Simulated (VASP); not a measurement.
Wanted: the native input for a VASP 6.6.1 run.

* Task: single point
* Functional: PBE
* Potentials or basis: VASP PAW PBE potentials, release 64 (Ra_sv, Si)
* Cutoff: 500 eV
* k mesh: 4 × 4 × 4
* Occupations: gaussian, width 0.05 eV
* Spin: no spin polarisation
* Dipole correction: no
* Further INCAR settings: ALGO = Normal; EDIFF = 1e-06; NBANDS = 16

The structure of RaSi2 lies in POSCAR:

```
RaSi2
1.0
    4.8446651978      0.0000000000      0.0000000000
   -2.4223325989      4.1956031341      0.0000000000
    0.0000000000      0.0000000000      5.2456196852
Ra Si
1 2
Direct
    0.0000000000      0.0000000000      0.0000000000
    0.3333333333      0.6666666667      0.5000000000
    0.6666666667      0.3333333333      0.5000000000
```

One way to write it, as run:

INCAR

```
SYSTEM = RaSi2
  PREC = Accurate
  ENCUT = 500
  EDIFF = 1E-6
  ISMEAR = 0
  SIGMA = 0.05
  LREAL = .FALSE.
  LASPH = .TRUE.
  NELM = 120
  ALGO = Normal
  ISIF = 2
  LWAVE = .FALSE.
  LCHARG = .FALSE.
  GGA = PE
  NBANDS = 16
  GGA_COMPAT = .FALSE.
```

KPOINTS

```
Automatic mesh
0
G
  4 4 4
  0 0 0
```

Potentials or basis: VASP PAW PBE potentials, release 64 (Ra_sv, Si).

Command:

```console
$ cat potpaw_PBE.64/Ra_sv/POTCAR potpaw_PBE.64/Si/POTCAR > POTCAR
$ mpirun -np 1 vasp_std > vasp.out
```

It gave:

| Property | Result |
| --- | --- |
| Pressure | -6.4 GPa |
| Band gap on the k mesh | zero (bands 9 and 10 overlap by 0.66 eV) |

Caveat: the k points lie up to 0.37 Å⁻¹ apart, too coarse for converged energies and pressures of a metal; spin-orbit coupling is left out, which moves the levels of the heavy elements.

Run time: 44 s on 1 thread of Intel Xeon 8259CL, with other jobs on the host, peak memory 0.23 GiB.
